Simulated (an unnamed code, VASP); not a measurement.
**Two plane-wave programs on BeH2**

```xyz
6
Lattice="1.8624 1.0753 3.5019 -1.8624 1.0753 3.5019 0.0000 -2.1505 3.5019" Properties=species:S:1:pos:R:3 pbc="T T T"
Be    0.0000    0.0000    5.2529
Be    0.0000    0.0000    0.0000
H     0.0000    0.0000    1.3853
H     0.0000    0.0000    9.1206
H     0.0000    0.0000    6.6378
H     0.0000    0.0000    3.8680
```

Alike in both runs: functional PBE; k mesh 3 × 3 × 3; occupations gaussian, width 0.15 eV; no spin polarisation.

The unnamed code relaxed the structure, and its values are those at the end. VASP's run is a single point on that final structure, the one shown.

```csv
,VASP,unnamed code
version,VASP 6.6.1,unnamed code
potentials or method,"VASP PAW PBE potentials, release 64 (Be, H), cutoff 600 eV","scalar-relativistic, plane waves, PAW"
valence electrons in the cell,8,8
```

|  | VASP | unnamed code | unnamed code less VASP |
| --- | --- | --- | --- |
| gap on the k mesh at the Fermi level (eV) | 1.33 | 1.31 | -0.016 |
| least direct gap on the mesh (eV) | 3.11 | 3.09 | -0.017 |
| pressure (GPa) | 0.1 | 0.1 | +0.04 |
| rms of the force components (eV/Å) | 0.002 | 0.005 | +0.0030 |

The k mesh is coarse, so the values compare programs but aren't converged.

Cost of the runs:

|  | unnamed code | VASP |
| --- | --- | --- |
| wall time | 3.1 s | not given |
| run on | 1 thread | 1 core |
| processor | Intel Xeon 6975P-C (Granite Rapids) | Intel Xeon 8259CL |
| launch command | `dft run input.yaml --threads 1 --pin off --max-ram 2560MiB --backend cpu --events-out ev --progress --plain --runs-dir out` | `mpirun -np 1 vasp_std > vasp.out` |

Each time is that of a single run on a shared host, so it is rough. The unnamed code's time covers its whole relaxation, of 9 steps. The unnamed code was a development build.
